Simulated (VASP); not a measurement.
# TiAl5 in VASP: further runs, part 2 of 3

VASP 6.6.1. The steps go on from the part before.

## (3) Single point, PBE

INCAR reads:

```
SYSTEM = TiAl5
PREC = Accurate
ENCUT = 520
EDIFF = 1E-7
ISMEAR = 0
SIGMA = 0.1
LREAL = .False.
LASPH = .True.
NELM = 80
ALGO = Fast
ISIF = 2
LWAVE = .False.
LCHARG = .True.
GGA = PE
LELF = .True.
LVHAR = .True.
NBANDS = 39
ISYM = 0
```

KPOINTS reads:

```
Automatic mesh
0
Gamma
  3 3 2
  0 0 0.5
```

POSCAR reads:

```
TiAl5
1.0
   -4.0411408685     -3.9511391838     -0.0304826532
    0.0309471715      3.9506746654      4.0399650954
   -4.1481301482      4.0276458103     -4.1478834118
Al Ti
10 2
Direct
    0.5085958211      0.9895904575      1.0034603728
    0.0058351482      0.9929938025      0.0016663167
    0.8269673621      0.1718808694      0.6643061467
    0.3240299903      0.1751233825      0.6625401215
    0.6662649918      0.3324060594      0.3330362870
    0.5057533466      0.4928605075      0.0016383732
    0.0084422707      0.4895499829      0.0035078927
    0.8241124614      0.6750903435      0.6624457138
    0.3271363080      0.6720194012      0.6642832517
    0.1664824514      0.8325574098      0.3329204235
    0.1663041105      0.3324335957      0.3329963073
    0.6664359693      0.8324200144      0.3329184613
```

Potentials or basis: VASP PAW PBE potentials, release 64 (Al, Ti_sv).

Run with:

```
$ cat potpaw_PBE.64/Al/POTCAR potpaw_PBE.64/Ti_sv/POTCAR > POTCAR
$ mpirun -np 1 vasp_std > vasp.out
```

OUTCAR:

```text
SYSTEM = TiAl5
   PREC = Accurate
   ENCUT = 520
   EDIFF = 1E-7
   ISMEAR = 0
   LREAL = .False.
   LASPH = .True.
   NELM = 80
   ISIF = 2
   GGA = PE
   ISYM = 0

 ion  position               nearest neighbor table
   1  0.509  0.990  0.003-   6 2.80   2 2.80   7 2.83   7 2.84  12 2.84   2 2.85   6 2.85   9 2.86
                             3 2.86  10 2.86   5 2.87   4 3.07
   2  0.006  0.993  0.002-   7 2.80   1 2.80   6 2.83   6 2.84   1 2.85   7 2.85   8 2.86   4 2.86
                            12 2.87  11 2.87  10 2.87   3 3.01
   3  0.827  0.172  0.664-   8 2.80   4 2.80   9 2.83   9 2.84   8 2.85   4 2.85   7 2.86   1 2.86
                            11 2.87  12 2.87   5 2.87   2 3.01
   4  0.324  0.175  0.663-   9 2.80   3 2.80   8 2.84   8 2.84  11 2.84   9 2.85   3 2.85   6 2.86
                             2 2.86   5 2.86  10 2.87   1 3.07
   5  0.666  0.332  0.333-  12 2.82  12 2.83  11 2.83  11 2.83  10 2.83  10 2.84   7 2.86   4 2.86
                             8 2.86   1 2.87   3 2.87   6 2.87
   6  0.506  0.493  0.002-   1 2.80   7 2.80   2 2.83   2 2.84   7 2.85   1 2.85   4 2.86   8 2.86
                            12 2.87  11 2.87   5 2.87   9 3.01
   7  0.008  0.490  0.004-   2 2.80   6 2.80   1 2.83   1 2.84  11 2.84   6 2.85   2 2.85   3 2.86
                             9 2.86   5 2.86  10 2.87   8 3.07
   8  0.824  0.675  0.662-   3 2.80   9 2.80   4 2.84   4 2.84  12 2.84   3 2.85   9 2.85   2 2.86
                             6 2.86  10 2.86   5 2.86   7 3.07
   9  0.327  0.672  0.664-   4 2.80   8 2.80   3 2.83   3 2.84   4 2.85   8 2.85   1 2.86   7 2.86
                            12 2.87  11 2.87  10 2.87   6 3.01
  10  0.166  0.833  0.333-  11 2.83  11 2.83  12 2.83  12 2.83   5 2.83   5 2.84   1 2.86   8 2.86
                             4 2.87   7 2.87   2 2.87   9 2.87
  11  0.166  0.332  0.333-  10 2.83  10 2.83   5 2.83   5 2.83  12 2.84  12 2.84   7 2.84   4 2.84
                             3 2.87   2 2.87   9 2.87   6 2.87
  12  0.666  0.832  0.333-   5 2.82   5 2.83  10 2.83  10 2.83  11 2.84  11 2.84   1 2.84   8 2.84
                             2 2.87   9 2.87   6 2.87   3 2.87

IMPORTANT INFORMATION: All symmetrisations will be switched off!
NOSYMM: (Re-)initialisation of all symmetry stuff for point group C_1.

----------------------------------------------------------------------------------------

                                     Primitive cell

  volume of cell :     197.1814

  direct lattice vectors                    reciprocal lattice vectors
    -4.041140869 -3.951139184 -0.030482653    -0.165626618 -0.084338263  0.083742979
     0.030947171  3.950674665  4.039965095    -0.083738319  0.084367674  0.165665350
    -4.148130148  4.027645810 -4.147883412    -0.080342458  0.082792422 -0.080347118

  length of vectors
     5.651835946  5.650673058  7.115746714     0.203857807  0.203899531  0.140588602

  position of ions in fractional coordinates (direct lattice)
     0.508595821  0.989590458  0.003460373
     0.005835148  0.992993803  0.001666317
     0.826967362  0.171880869  0.664306147
     0.324029990  0.175123382  0.662540122
     0.666264992  0.332406059  0.333036287
     0.505753347  0.492860507  0.001638373
     0.008442271  0.489549983  0.003507893
     0.824112461  0.675090344  0.662445714
     0.327136308  0.672019401  0.664283252
     0.166482451  0.832557410  0.332920423
     0.166304111  0.332433596  0.332996307
     0.666435969  0.832420014  0.332918461

  ion indices of the primitive-cell ions
   primitive index   ion index
                 1           1
                 2           2
                 3           3
                 4           4
[... 53 lines left out ...]
   NGXF,Y,Z  is equivalent  to a cutoff of  24.71, 24.71, 25.23 a.u.
 SYSTEM =  TiAl5
   PREC   = accura    normal or accurate (medium, high low for compatibility)
   ISTART =      0    job   : 0-new  1-cont  2-samecut
   ICHARG =      2    charge: 1-file 2-atom 10-const
   ISPIN  =      1    spin polarized calculation?
   LNONCOLLINEAR =      F non collinear calculations
   LSORBIT =      F    spin-orbit coupling
   LASPH  =      T    aspherical Exc in radial PAW
   ENCUT  =  520.0 eV  38.22 Ry    6.18 a.u.  10.51 10.51 13.23*2*pi/ulx,y,z
   NELM   =     80;   NELMIN=  2; NELMDL= -5     # of ELM steps
   EDIFF  = 0.1E-06   stopping-criterion for ELM
   LREAL  =      F    real-space projection
   EDIFFG = 0.1E-05   stopping-criterion for IOM
   NSW    =      0    number of steps for IOM
   IBRION =     -1    ionic relax: 0-MD 1-quasi-New 2-CG
   NFREE  =      0    steps in history (QN), initial steepest desc. (CG)
   ISIF   =      2    stress and relaxation
   ISYM   =      0    0-nonsym 1-usesym 2-fastsym
   POTIM  = 0.5000    time-step for ionic-motion
   TEBEG  =    0.0;   TEEND  =   0.0 temperature during run
   PSTRESS=    0.0 pullay stress
   NELECT =      54.0000    total number of electrons
   NUPDOWN=      -1.0000    fix difference up-down
   EMIN   =  10.00;   EMAX   =-10.00  energy-range for DOS
   EFERMI =   0.00;   METHOD = LEGACY
   ISMEAR =     0;   SIGMA  =   0.10  broadening in eV -4-tet -1-fermi 0-gaus
   EFERMI_NEDOS =   21; number of points for ismear=-14 and -15
   IALGO  =     68    algorithm
   IMIX   =      4    mixing-type and parameters
     AMIX     =   0.40;   BMIX     =  1.00
     AMIX_MAG =   1.60;   BMIX_MAG =  1.00
  volume/ion in A,a.u.               =      16.43       110.89
  Fermi-wavevector in a.u.,A,eV,Ry     =   1.063124  2.009014 15.377762  1.130234
  Thomas-Fermi vector in A             =   2.198599
   LORBIT       =      0    0 simple, 1 ext, 2 COOP (PROOUT), +10 PAW based schemes
   GGA     = PE    functional components
   LHFCALC =     F    Hartree Fock is set to
   AEXX    =    0.0000 exact exchange contribution
   IVDW    =     0    specifies the selected vdW correction
   LEPSILON=     F    determine dielectric tensor
   LRPA    =     F    only Hartree local field effects (RPA)
 non-spin polarized calculation
 RMM-DIIS sequential band-by-band and
 Gauss-broadening in eV      SIGMA  =   0.10
  energy-cutoff  :      520.00
  volume of cell :      197.18
 maximum number of plane-waves:      5314
 NGX is ok and might be reduce to    42

 number of electron      53.9999985 magnetization

 Free energy of the ion-electron system (eV)
  ---------------------------------------------------
  ext. energy  EPLUGINS =         0.00000000
  ---------------------------------------------------
  free energy    TOTEN  =       -55.32291267 eV

  energy without entropy =      -55.31398391  energy(sigma->0) =      -55.31844829

 E-fermi :   7.9090     XC(G=0): -10.4675

 val. band max:        7.8150633341   @ k =  -0.3333   0.3333   0.2500
 cond. band min:       8.0232668660   @ k =   0.3333   0.3333   0.2500
 fundamental gap:      0.2082035319
 Fermi energy:         7.9089612464

 k-point     1 :       0.0000   -0.0000    0.2500
  band No.  band energies     occupation
      1     -48.7510      2.00000
      2     -48.6970      2.00000
      3     -25.1751      2.00000
      4     -25.1424      2.00000
      5     -25.0890      2.00000
      6     -24.9586      2.00000
[... 367 lines left out ...]
     38      11.5617      0.00000
     39      11.5813      0.00000

------------------------ aborting loop because EDIFF is reached ----------------------------------------

  FORCE on cell =-STRESS in cart. coord.  units (eV):
  Direction    XX          YY          ZZ          XY          YZ          ZX
  --------------------------------------------------------------------------------------
  -------------------------------------------------------------------------------------
  Total       -0.0697267     -0.1092465     -0.0551472     -0.0171875     -0.0002607      0.0585337
  in kB       -0.5665573     -0.8876714     -0.4480926     -0.1396554     -0.0021180      0.4756092
  external PRESSURE =      -0.6341071 kB  Pullay stress =       0.0000000 kB

 VOLUME and BASIS-vectors are now :
 -----------------------------------------------------------------------------
  energy-cutoff  :      520.00
  volume of cell :      197.18
      direct lattice vectors                 reciprocal lattice vectors
    -4.041140869 -3.951139184 -0.030482653    -0.165626618 -0.084338263  0.083742979
     0.030947171  3.950674665  4.039965095    -0.083738319  0.084367674  0.165665350
    -4.148130148  4.027645810 -4.147883412    -0.080342458  0.082792422 -0.080347118

 POSITION                                       TOTAL-FORCE (eV/Angst)
 -----------------------------------------------------------------------------------
     -2.03904      1.91395      3.96805        -0.000687     -0.000223      0.002621
      0.00024      3.90665      4.00457         0.002811     -0.000961     -0.000956
     -6.09220      0.08717     -2.08628        -0.000571      0.000130      0.000799
     -4.05233      2.08004     -2.05052         0.000929     -0.000964     -0.001468
     -4.06366      0.02207     -0.05880        -0.000577     -0.002432     -0.000226
     -2.03536     -0.04457      1.96893         0.001039      0.001764      0.000701
     -0.03352      1.91482      1.96296        -0.003058     -0.001039      0.005175
     -6.05737      2.07898     -0.04553        -0.000230     -0.000031     -0.002068
     -4.05674      4.03787     -0.05041         0.002011      0.001174     -0.002309
     -2.02801      3.97225      1.97751        -0.000156     -0.000016     -0.003118
     -2.04308      1.99744     -0.04328        -0.002806      0.000356      0.001107
     -4.04839      1.99632      1.96173         0.001295      0.002242     -0.000259
 -----------------------------------------------------------------------------------
    total drift:                                0.000231     -0.000132     -0.000130

  FREE ENERGIE OF THE ION-ELECTRON SYSTEM (eV)
  ---------------------------------------------------
  free  energy   TOTEN  =       -55.3229126704 eV

  energy  without entropy=      -55.3139839088  energy(sigma->0) =      -55.31844829
```

Run time: 8.4 min. Hardware: 1 thread of Intel Xeon 8259CL, shared host; peak memory 0.27 GiB.

What came out:

```yaml
Free_energy: -55.3229 eV
Pressure: -0.1 GPa
Largest_force: 0.006 eV/Å
Band_gap_on_the_k_mesh: zero (bands 27 and 28 overlap by 0.64 eV)
```

Forces on the atoms (eV/Å):
```
Al  -0.001  0.000  0.003
Al   0.003 -0.001 -0.001
Al  -0.001  0.000  0.001
Al   0.001 -0.001 -0.001
Al  -0.001 -0.002  0.000
Al   0.001  0.002  0.001
Al  -0.003 -0.001  0.005
Al   0.000  0.000 -0.002
Al   0.002  0.001 -0.002
Al   0.000  0.000 -0.003
Ti  -0.003  0.000  0.001
Ti   0.001  0.002  0.000
```

Levels at points of the mesh, in eV from the Fermi level:
| k point | band 25 | band 26 | band 27 | band 28 | band 29 | band 30 |
| --- | --- | --- | --- | --- | --- | --- |
| (0.00, 0.00, 0.25) | -1.00 | -0.86 | -0.63 | -0.52 | -0.50 | 0.48 |

Caveat: the k points lie up to 0.44 Å⁻¹ apart, too coarse for converged energies and pressures of a metal.

(Part 2 of 3 ends here.)

The gap in the log of VASP goes by the Fermi energy; the results here count the filled bands.